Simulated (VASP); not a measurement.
# GaAs: elastic constants with LDA

GaAs:

```
CELL_PARAMETERS angstrom
0.00000 2.75644 2.75644
2.75644 0.00000 2.75644
2.75644 2.75644 0.00000
ATOMIC_POSITIONS crystal
Ga 0.00000 0.00000 0.00000
As 0.75000 0.75000 0.75000
```

* Program: VASP 6.6.1
* Task: elastic constants
* Functional: LDA
* Potentials or basis: VASP PAW LDA potentials, release 64 (Ga_d, As)
* Cutoff: 600 eV
* k mesh: 8 × 8 × 8
* Occupations: gaussian, width 0.01 eV
* Spin: no spin polarisation
* Dipole correction: no
* Ions in elastic constants: relaxed
* Further INCAR settings: ALGO = Normal; EDIFF = 1e-08; NBANDS = 16; IBRION = 6; POTIM = 0.015; NSW = 1; ISIF = 3

```yaml
Elastic_constants_C11_C12_C44: 137, 73, 62 GPa
Voigt_bulk_modulus: 94 GPa
Highest_phonon_frequency_at_Γ_LO-TO_splitting_left_out: 287 cm⁻¹
```

Phonon frequencies in cm⁻¹ (negative: imaginary):
```csv
q point,frequencies
"(0.000, 0.000, 0.000)",0 0 0 287 287 287
```

Elastic tensor in Voigt notation (GPa, in the Cartesian axes of the cell as first typed):
```
137  73  73   0   0   0
 73 137  73   0   0   0
 73  73 137   0   0   0
  0   0   0  62   0   0
  0   0   0   0  62   0
  0   0   0   0   0  62
```

Clamped-ion elastic tensor (GPa):
```
137  73  73   0   0   0
 73 137  73   0   0   0
 73  73 137   0   0   0
  0   0   0  95   0   0
  0   0   0   0  95   0
  0   0   0   0   0  95
```

Wall time 17 min on 1 thread of Intel Xeon 8259CL, with other jobs on the host, peak memory 0.33 GiB.

Note on the elastic constants: the cell is under a pressure of 4.4 GPa, the mean of the first three numbers on the first "in kB" line of OUTCAR. By convention, VASP's IBRION = 6 tables give the curvature of the energy in logarithmic strain, while the moduli and stability follow from the slopes of stress against strain. In a stressed cell the two differ by the pressure in the nine constants of the upper-left block (C11, C12, …, C33). So 4.4 GPa was added to those nine, and the others, such as C44, are unchanged. That makes C11 137 GPa in place of 133, and the Voigt bulk modulus 94 GPa in place of 90.

Caveat: the cell is under stress, which shifts elastic constants.
